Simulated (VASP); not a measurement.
**GaAs: single point with HSE06**

GaAs:

```xyz
2
Lattice="0.0274 2.8321 2.8321 2.8321 0.0274 2.8321 2.8321 2.8321 0.0274" Properties=species:S:1:pos:R:3 pbc="T T T"
Ga    0.0037    0.0037    0.0037
As    1.4192    1.4192    1.4192
```

This cell differs from its parent crystal: epitaxial 111 strain -1.0%.

```
Program             : VASP 6.6.1
Task                : single point
Functional          : HSE06
Potentials or basis : VASP PAW PBE potentials, release 64 (Ga_d, As)
Cutoff              : 520 eV
k mesh              : 6 × 6 × 6
Occupations         : gaussian, width 0.01 eV
Spin                : no spin polarisation
```

```yaml
Pressure: 1.7 GPa
Band_gap_on_the_k_mesh: 1.45 eV
```

Forces on the atoms (eV/Å):
```
Ga   0.001  0.001  0.001
As  -0.001 -0.001 -0.001
```

Stress tensor (GPa, compression positive):
```
 1.70 -0.61 -0.61
-0.61  1.70 -0.61
-0.61 -0.61  1.70
```

Levels at points of the mesh, in eV from the valence-band top:
```csv
k point,band 6,band 7,band 8,band 9,band 10,band 11,band 12,band 13
"(0.00, 0.00, 0.00)",-14.07,-0.12,0.00,0.00,1.45,4.40,4.56,4.56
"(0.50, 0.00, 0.00)",-12.10,-7.29,-1.34,-1.28,1.71,5.37,5.43,8.59
"(0.50, 0.50, 0.00)",-11.29,-7.46,-3.03,-2.92,1.99,2.31,11.52,11.54
"(0.50, 0.50, 0.50)",-12.18,-7.32,-1.21,-1.21,1.91,5.50,5.50,8.70
```

Wall time 34 min on 4 MPI ranks on Oxide Virtual Turin-like Processor, on a shared host, peak memory 0.27 GiB a rank.

Caveat: the cell differs from its parent crystal (epitaxial 111 strain -1.0%); the PAW data sets were made with another functional, which shifts forces and pressure a little. A k mesh can miss the band edges.
